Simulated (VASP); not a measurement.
# Ga (Cmcm) in VASP: a series of runs

The runs below take Ga through single point, with LDA.

Everything below comes from runs of VASP 6.6.1. Logs are shortened: lines on timing, memory, paths and dates and some standing lists are left out, and cuts for length are marked.

## 1. The cell of the first run

Symmetry: Cmcm, No. 63, orthorhombic system. The conventional cell has a = 2.841 Å, b = 7.964 Å, c = 3.105 Å, α = 90.00°, β = 90.00°, γ = 90.00°. Ga (site symmetry m2m) has 10 Ga at 2.63 to 3.11 Å within 3.5 Å.

## 2. Single point, LDA (17.56 Å³/atom)

Input file INCAR:

```
SYSTEM = Ga
  ALGO = Normal
  EDIFF = 1E-7
  ENCUT = 520
  ISIF = 2
  ISMEAR = -1
  LASPH = .TRUE.
  LCHARG = .FALSE.
  LREAL = .FALSE.
  LWAVE = .FALSE.
  NBANDS = 20
  NELM = 80
  PREC = Accurate
  SIGMA = 0.08
```

Input file KPOINTS:

```
k-points
0
G
  12 12 10
  0 0 0
```

Input file POSCAR:

```
Ga
1.0
    1.4203998576     -3.9820175319      0.0000000000
    1.4203998576      3.9820175319      0.0000000000
    0.0000000000      0.0000000000      3.1052879646
Ga
2
Direct
    0.8670000000      0.1330000000      0.2500000000
    0.1330000000      0.8670000000      0.7500000000
```

Potentials or basis: VASP PAW LDA potentials, release 64 (Ga_d).

Launch:

```
cat potpaw_LDA.64/Ga_d/POTCAR > POTCAR
mpirun -np 1 vasp_std > vasp.out
```

OUTCAR:

```text
SYSTEM = Ga
   EDIFF = 1E-7
   ENCUT = 520
   ISIF = 2
   ISMEAR = -1
   LASPH = .TRUE.
   LREAL = .FALSE.
   NELM = 80
   PREC = Accurate

 ion  position               nearest neighbor table
   1  0.867  0.133  0.250-   2 2.63   2 2.63   2 2.81   2 2.81   2 2.81   2 2.81
   2  0.133  0.867  0.750-   1 2.63   1 2.63   1 2.81   1 2.81   1 2.81   1 2.81

  LATTYP: Found a base centered orthorhombic cell.
 ALAT       =     2.8407997152
 B/A-ratio  =     2.8034482759
 C/A-ratio  =     1.0931034483

  Lattice vectors:

 A1 = (   1.4203998576,  -3.9820175319,   0.0000000000)
 A2 = (   1.4203998576,   3.9820175319,   0.0000000000)
 A3 = (   0.0000000000,   0.0000000000,   3.1052879646)

Analysis of symmetry for initial positions (statically):
=====================================================================
 Subroutine PRICEL returns:
 Original cell was already a primitive cell.

 Routine SETGRP: Setting up the symmetry group for a
 base centered orthorhombic supercell.

 Subroutine GETGRP returns: Found  8 space group operations
 (whereof  4 operations were pure point group operations)
 out of a pool of  8 trial point group operations.

The static configuration has the point symmetry C_2h.
 The point group associated with its full space group is D_2h.

Analysis of symmetry for dynamics (positions and initial velocities):
=====================================================================
 Subroutine PRICEL returns:
 Original cell was already a primitive cell.

 Routine SETGRP: Setting up the symmetry group for a
 base centered orthorhombic supercell.

 Subroutine GETGRP returns: Found  8 space group operations
 (whereof  4 operations were pure point group operations)
 out of a pool of  8 trial point group operations.

The dynamic configuration has the point symmetry C_2h.
 The point group associated with its full space group is D_2h.

 Subroutine INISYM returns: Found  8 space group operations
 (whereof  4 operations are pure point group operations),
 and found     1 'primitive' translations

----------------------------------------------------------------------------------------

                                     Primitive cell

  volume of cell :      35.1274

  direct lattice vectors                    reciprocal lattice vectors
     1.420399858 -3.982017532  0.000000000     0.352013553 -0.125564490  0.000000000
[... 80 lines left out ...]
   ISPIN  =      1    spin polarized calculation?
   LNONCOLLINEAR =      F non collinear calculations
   LSORBIT =      F    spin-orbit coupling
   LASPH  =      T    aspherical Exc in radial PAW
   ENCUT  =  520.0 eV  38.22 Ry    6.18 a.u.   7.86  7.86  5.77*2*pi/ulx,y,z
   NELM   =     80;   NELMIN=  2; NELMDL= -5     # of ELM steps
   EDIFF  = 0.1E-06   stopping-criterion for ELM
   LREAL  =      F    real-space projection
   EDIFFG = 0.1E-05   stopping-criterion for IOM
   NSW    =      0    number of steps for IOM
   IBRION =     -1    ionic relax: 0-MD 1-quasi-New 2-CG
   NFREE  =      0    steps in history (QN), initial steepest desc. (CG)
   ISIF   =      2    stress and relaxation
   ISYM   =      2    0-nonsym 1-usesym 2-fastsym
   POTIM  = 0.5000    time-step for ionic-motion
   TEBEG  =    0.0;   TEEND  =   0.0 temperature during run
   PSTRESS=    0.0 pullay stress
   NELECT =      26.0000    total number of electrons
   NUPDOWN=      -1.0000    fix difference up-down
   EMIN   =  10.00;   EMAX   =-10.00  energy-range for DOS
   EFERMI =   0.00;   METHOD = LEGACY
   ISMEAR =    -1;   SIGMA  =   0.08  broadening in eV -4-tet -1-fermi 0-gaus
   EFERMI_NEDOS =   21; number of points for ismear=-14 and -15
   IALGO  =     38    algorithm
   IMIX   =      4    mixing-type and parameters
     AMIX     =   0.40;   BMIX     =  1.00
     AMIX_MAG =   1.60;   BMIX_MAG =  1.00
  volume/ion in A,a.u.               =      17.56       118.53
  Fermi-wavevector in a.u.,A,eV,Ry     =   1.480872  2.798441 29.837312  2.192981
  Thomas-Fermi vector in A             =   2.594852
   LORBIT       =      0    0 simple, 1 ext, 2 COOP (PROOUT), +10 PAW based schemes
   GGA     = CA    functional components
   LHFCALC =     F    Hartree Fock is set to
   AEXX    =    0.0000 exact exchange contribution
   IVDW    =     0    specifies the selected vdW correction
   LEPSILON=     F    determine dielectric tensor
   LRPA    =     F    only Hartree local field effects (RPA)
 non-spin polarized calculation
  energy-cutoff  :      520.00
  volume of cell :       35.13
 maximum number of plane-waves:       972
   NGX = 15   NGY = 15   NGZ = 11

 number of electron      25.9999992 magnetization

 Free energy of the ion-electron system (eV)
  ---------------------------------------------------
  ext. energy  EPLUGINS =         0.00000000
  ---------------------------------------------------
  free energy    TOTEN  =        -7.13985624 eV

  energy without entropy =       -7.12362881  energy(sigma->0) =       -7.13174252

 E-fermi :   6.0302     XC(G=0): -11.6511

 val. band max:        5.9392246161   @ k =   0.3333   0.0833   0.0000
 cond. band min:       6.0330548676   @ k =   0.3333   0.0833   0.5000
 fundamental gap:      0.0938302515
 Fermi energy:         6.0302160350

 k-point     1 :       0.0000    0.0000    0.0000
  band No.  band energies     occupation
      1      -9.3913      2.00000
      2      -9.3578      2.00000
      3      -9.2770      2.00000
      4      -9.2667      2.00000
      5      -9.0403      2.00000
      6      -9.0192      2.00000
[... 541 lines left out ...]
     19      17.2340      0.00000
     20      19.1862      0.00000

 [... further k-points ...]

------------------------ aborting loop because EDIFF is reached ----------------------------------------

  FORCE on cell =-STRESS in cart. coord.  units (eV):
  Direction    XX          YY          ZZ          XY          YZ          ZX
  --------------------------------------------------------------------------------------
  -------------------------------------------------------------------------------------
  Total       -0.6619329      0.0942676      0.2758094      0.0000000      0.0000000      0.0000000
  in kB      -30.1910957      4.2995932     12.5798081      0.0000000      0.0000000      0.0000000
  external PRESSURE =      -4.4372315 kB  Pullay stress =       0.0000000 kB

 VOLUME and BASIS-vectors are now :
 -----------------------------------------------------------------------------
  energy-cutoff  :      520.00
  volume of cell :       35.13
      direct lattice vectors                 reciprocal lattice vectors
     1.420399858 -3.982017532  0.000000000     0.352013553 -0.125564490  0.000000000
     1.420399858  3.982017532  0.000000000     0.352013553  0.125564490  0.000000000
     0.000000000  0.000000000  3.105287965     0.000000000  0.000000000  0.322031326

 POSITION                                       TOTAL-FORCE (eV/Angst)
 -----------------------------------------------------------------------------------
      1.42040     -2.92280      0.77632         0.000000      0.214399      0.000000
      1.42040      2.92280      2.32897         0.000000     -0.214399     -0.000000
 -----------------------------------------------------------------------------------
    total drift:                                0.000000      0.000000     -0.000000

  FREE ENERGIE OF THE ION-ELECTRON SYSTEM (eV)
  ---------------------------------------------------
  free  energy   TOTEN  =        -7.1398562354 eV

  energy  without entropy=       -7.1236288078  energy(sigma->0) =       -7.13174252
```

stdout:

```text
POSCAR found type information on POSCAR Ga
 POSCAR found :  1 types and       2 ions
 scaLAPACK will be used
 LDA part: xc-table for (Slater(with rela. corr.)+CA(PZ))
 , standard interpolation
 POSCAR, INCAR and KPOINTS ok, starting setup
 FFT: planning ... GRIDC
 FFT: planning ... GRID_SOFT
 FFT: planning ... GRID
 WAVECAR not read
 entering main loop
```

Run time: 1.9 min. Hardware: 1 thread of Intel Xeon Platinum 8259CL at 2.50GHz (Skylake/Cascade Lake), shared host; peak memory 0.26 GiB.

What came out:

```yaml
Free_energy: -7.1399 eV
Pressure: -0.4 GPa
Largest_force: 0.214 eV/Å
Band_gap_on_the_k_mesh: zero (bands 13 and 14 overlap by 9.80 eV)
```

Forces on the atoms (eV/Å):
```
Ga   0.000  0.214  0.000
Ga   0.000 -0.214  0.000
```

Stress tensor (GPa, compression positive):
```
-3.02  0.00  0.00
 0.00  0.43  0.00
 0.00  0.00  1.26
```

## 3. Single point, LDA (18.31 Å³/atom)

This run uses another cell than the first one, of 18.31 Å³/atom.

Input file INCAR:

```
PREC = Accurate
ENCUT = 520
EDIFF = 1E-6
ISMEAR = -1
SIGMA = 0.08
LREAL = F
LASPH = T
NELM = 80
ALGO = Normal
ISIF = 2
LWAVE = F
LCHARG = T
LELF = T
LVHAR = T
NBANDS = 20
```

Input file KPOINTS:

```
regular mesh
0
Gamma
  12 12 10
```

Input file POSCAR:

```
Ga
1.0
    1.4402681632     -4.0377172988      0.0000000000
    1.4402681632      4.0377172988      0.0000000000
    0.0000000000      0.0000000000      3.1487241912
Ga
2
Direct
    0.8670000000      0.1330000000      0.2500000000
    0.1330000000      0.8670000000      0.7500000000
```

Potentials or basis: VASP PAW LDA potentials, release 64 (Ga_d).

Launch:

```
cat potpaw_LDA.64/Ga_d/POTCAR > POTCAR
mpirun -np 1 vasp_std > vasp.out
```

OUTCAR:

```text
PREC = Accurate
   ENCUT = 520
   EDIFF = 1E-6
   ISMEAR = -1
   LREAL = F
   LASPH = T
   NELM = 80
   ISIF = 2

 ion  position               nearest neighbor table
   1  0.867  0.133  0.250-   2 2.66   2 2.66   2 2.85   2 2.85   2 2.85   2 2.85
   2  0.133  0.867  0.750-   1 2.66   1 2.66   1 2.85   1 2.85   1 2.85   1 2.85

  LATTYP: Found a base centered orthorhombic cell.
 ALAT       =     2.8805363264
 B/A-ratio  =     2.8034482758
 C/A-ratio  =     1.0931034483

  Lattice vectors:

 A1 = (   1.4402681632,  -4.0377172988,   0.0000000000)
 A2 = (   1.4402681632,   4.0377172988,   0.0000000000)
 A3 = (   0.0000000000,   0.0000000000,   3.1487241912)

Analysis of symmetry for initial positions (statically):
=====================================================================
 Subroutine PRICEL returns:
 Original cell was already a primitive cell.

 Routine SETGRP: Setting up the symmetry group for a
 base centered orthorhombic supercell.

 Subroutine GETGRP returns: Found  8 space group operations
 (whereof  4 operations were pure point group operations)
 out of a pool of  8 trial point group operations.

The static configuration has the point symmetry C_2h.
 The point group associated with its full space group is D_2h.

Analysis of symmetry for dynamics (positions and initial velocities):
=====================================================================
 Subroutine PRICEL returns:
 Original cell was already a primitive cell.

 Routine SETGRP: Setting up the symmetry group for a
 base centered orthorhombic supercell.

 Subroutine GETGRP returns: Found  8 space group operations
 (whereof  4 operations were pure point group operations)
 out of a pool of  8 trial point group operations.

The dynamic configuration has the point symmetry C_2h.
 The point group associated with its full space group is D_2h.

 Subroutine INISYM returns: Found  8 space group operations
 (whereof  4 operations are pure point group operations),
[... 110 lines left out ...]
   EFERMI =   0.00;   METHOD = LEGACY
   ISMEAR =    -1;   SIGMA  =   0.08  broadening in eV -4-tet -1-fermi 0-gaus
   EFERMI_NEDOS =   21; number of points for ismear=-14 and -15
   IALGO  =     38    algorithm
   IMIX   =      4    mixing-type and parameters
     AMIX     =   0.40;   BMIX     =  1.00
     AMIX_MAG =   1.60;   BMIX_MAG =  1.00
  volume/ion in A,a.u.               =      18.31       123.57
  Fermi-wavevector in a.u.,A,eV,Ry     =   1.460443  2.759837 29.019787  2.132894
  Thomas-Fermi vector in A             =   2.576892
   LORBIT       =      0    0 simple, 1 ext, 2 COOP (PROOUT), +10 PAW based schemes
   GGA     = CA    functional components
   LHFCALC =     F    Hartree Fock is set to
   AEXX    =    0.0000 exact exchange contribution
   IVDW    =     0    specifies the selected vdW correction
   LEPSILON=     F    determine dielectric tensor
   LRPA    =     F    only Hartree local field effects (RPA)
 non-spin polarized calculation
  energy-cutoff  :      520.00
  volume of cell :       36.62
 maximum number of plane-waves:      1008
   NGX = 15   NGY = 15   NGZ = 11

 number of electron      25.9999991 magnetization

 Free energy of the ion-electron system (eV)
  ---------------------------------------------------
  ext. energy  EPLUGINS =         0.00000000
  ---------------------------------------------------
  free energy    TOTEN  =        -7.12416485 eV

  energy without entropy =       -7.10741014  energy(sigma->0) =       -7.11578750

 E-fermi :   5.6010     XC(G=0): -11.4349

 val. band max:        5.5801261991   @ k =   0.3333   0.0833   0.5000
 cond. band min:       5.6084603588   @ k =   0.1667   0.0000   0.1000
 fundamental gap:      0.0283341597
 Fermi energy:         5.6009676238

 k-point     1 :       0.0000    0.0000    0.0000
  band No.  band energies     occupation
      1      -9.7223      2.00000
      2      -9.6967      2.00000
      3      -9.6233      2.00000
      4      -9.6092      2.00000
      5      -9.4084      2.00000
      6      -9.3910      2.00000
[... 541 lines left out ...]
     19      16.4322      0.00000
     20      18.4167      0.00000

 [... further k-points ...]

------------------------ aborting loop because EDIFF is reached ----------------------------------------

  FORCE on cell =-STRESS in cart. coord.  units (eV):
  Direction    XX          YY          ZZ          XY          YZ          ZX
  --------------------------------------------------------------------------------------
  -------------------------------------------------------------------------------------
  Total       -1.1615895     -0.4594847     -0.3410361      0.0000000     -0.0000000      0.0000000
  in kB      -50.8182117    -20.1019293    -14.9199384      0.0000000     -0.0000000      0.0000000
  external PRESSURE =     -28.6133598 kB  Pullay stress =       0.0000000 kB

 VOLUME and BASIS-vectors are now :
 -----------------------------------------------------------------------------
  energy-cutoff  :      520.00
  volume of cell :       36.62
      direct lattice vectors                 reciprocal lattice vectors
     1.440268163 -4.037717299  0.000000000     0.347157573 -0.123832345  0.000000000
     1.440268163  4.037717299  0.000000000     0.347157573  0.123832345  0.000000000
     0.000000000  0.000000000  3.148724191     0.000000000  0.000000000  0.317588947

 POSITION                                       TOTAL-FORCE (eV/Angst)
 -----------------------------------------------------------------------------------
      1.44027     -2.96368      0.78718         0.000000      0.191478     -0.000000
      1.44027      2.96368      2.36154         0.000000     -0.191478      0.000000
 -----------------------------------------------------------------------------------
    total drift:                                0.000000      0.000000     -0.000000

  FREE ENERGIE OF THE ION-ELECTRON SYSTEM (eV)
  ---------------------------------------------------
  free  energy   TOTEN  =        -7.1241648521 eV

  energy  without entropy=       -7.1074101412  energy(sigma->0) =       -7.11578750
```

OSZICAR:

```text
N       E                     dE             d eps       ncg     rms          rms(c)
DAV:   1     0.130912770404E+03    0.13091E+03   -0.13191E+04 10904   0.246E+03
DAV:   2     0.431628344093E+01   -0.12660E+03   -0.12337E+03 10692   0.385E+02
DAV:   3    -0.703192279050E+01   -0.11348E+02   -0.11289E+02 11648   0.950E+01
DAV:   4    -0.720131545458E+01   -0.16939E+00   -0.16929E+00 11904   0.128E+01
DAV:   5    -0.720412425835E+01   -0.28088E-02   -0.28087E-02 11528   0.162E+00    0.144E+00
DAV:   6    -0.714081339060E+01    0.63311E-01   -0.10525E-01 14080   0.537E+00    0.710E-01
DAV:   7    -0.712581235191E+01    0.15001E-01   -0.18142E-02 14808   0.179E+00    0.194E-01
DAV:   8    -0.712415831383E+01    0.16540E-02   -0.25099E-03 11452   0.692E-01    0.167E-02
DAV:   9    -0.712416530640E+01   -0.69926E-05   -0.88262E-05 12012   0.997E-02    0.610E-03
DAV:  10    -0.712416485209E+01    0.45431E-06   -0.59006E-06 11484   0.309E-02
   1 F= -.71241649E+01 E0= -.71157875E+01  d E =-.167547E-01
```

Wall time 1.7 min (1 thread of Intel Xeon Platinum 8259CL at 2.50GHz (Skylake/Cascade Lake), shared host); peak memory 0.26 GiB.

What came out:

| Property | Result |
| --- | --- |
| Free energy | -7.1242 eV |
| Pressure | -2.9 GPa |
| Largest force | 0.191 eV/Å |
| Band gap on the k mesh | zero (bands 13 and 14 overlap by 9.46 eV) |

Forces in eV/Å, atoms in the order of the input:
```
Ga   0.000  0.191  0.000
Ga   0.000 -0.191  0.000
```

Stress tensor (GPa, compression positive):
```
-5.08  0.00  0.00
 0.00 -2.01  0.00
 0.00  0.00 -1.49
```

## 4. Single point, LDA (18.87 Å³/atom)

This run uses another cell than the first one, of 18.87 Å³/atom.

Input file INCAR:

```
PREC = Accurate ; ENCUT = 520
EDIFF = 1E-6 ; ISMEAR = -1
SIGMA = 0.08 ; LREAL = F
LASPH = T ; NELM = 80
ALGO = Normal ; ISIF = 2
LWAVE = F ; LCHARG = F
GGA = CA ; NBANDS = 20
```

KPOINTS is that of step 3.

Input file POSCAR:

```
Ga
1.0
    1.4548173111     -4.0785050826      0.0000000000
    1.4548173111      4.0785050826      0.0000000000
    0.0000000000      0.0000000000      3.1805316388
Ga
2
Direct
    0.8670000000      0.1330000000      0.2500000000
    0.1330000000      0.8670000000      0.7500000000
```

Launch:

```
cat potpaw_LDA.64/Ga_d/POTCAR > POTCAR
mpirun -np 1 vasp_std > vasp.out
```

It took 1.7 min on 1 thread of Intel Xeon Platinum 8259CL at 2.50GHz (Skylake/Cascade Lake), shared host; peak memory 0.26 GiB.

Results (log left out):

* Free energy: -7.0997 eV
* Pressure: -4.2 GPa
* Largest force: 0.175 eV/Å
* Band gap on the k mesh: zero (bands 13 and 14 overlap by 9.21 eV)

Forces in eV/Å, atoms in the order of the input:
```
Ga   0.000  0.175  0.000
Ga   0.000 -0.175  0.000
```

Stress tensor (GPa, compression positive):
```
-6.20  0.00  0.00
 0.00 -3.43  0.00
 0.00  0.00 -3.06
```

Levels at points of the mesh, in eV from the Fermi level:
```
           k point  band 10  band 11  band 12  band 13  band 14  band 15  band 16  band 17
(0.00, 0.00, 0.00)   -14.75   -11.17    -2.23    -1.68     2.84     6.63     7.70     8.62
(0.50, 0.00, 0.00)   -14.81    -6.72    -5.37    -1.73    -0.47     6.35     6.58     8.79
(0.50, 0.50, 0.00)   -14.82    -9.16    -8.53     5.05     5.69     5.77     6.94     7.06
(0.00, 0.00, 0.50)   -14.84    -7.38    -7.38     1.85     1.85     2.44     2.44    10.13
(0.50, 0.00, 0.50)   -14.80    -3.10    -3.10    -1.59    -1.59     1.84     1.84     4.25
(0.50, 0.50, 0.50)   -14.88    -5.62    -5.62    -4.16    -4.16     9.42     9.42    11.22
```

Caveat: the cell stands under tension.

(Part 1 of 2 ends here.)

The gap in the log of VASP goes by the Fermi energy; the results here count the filled bands.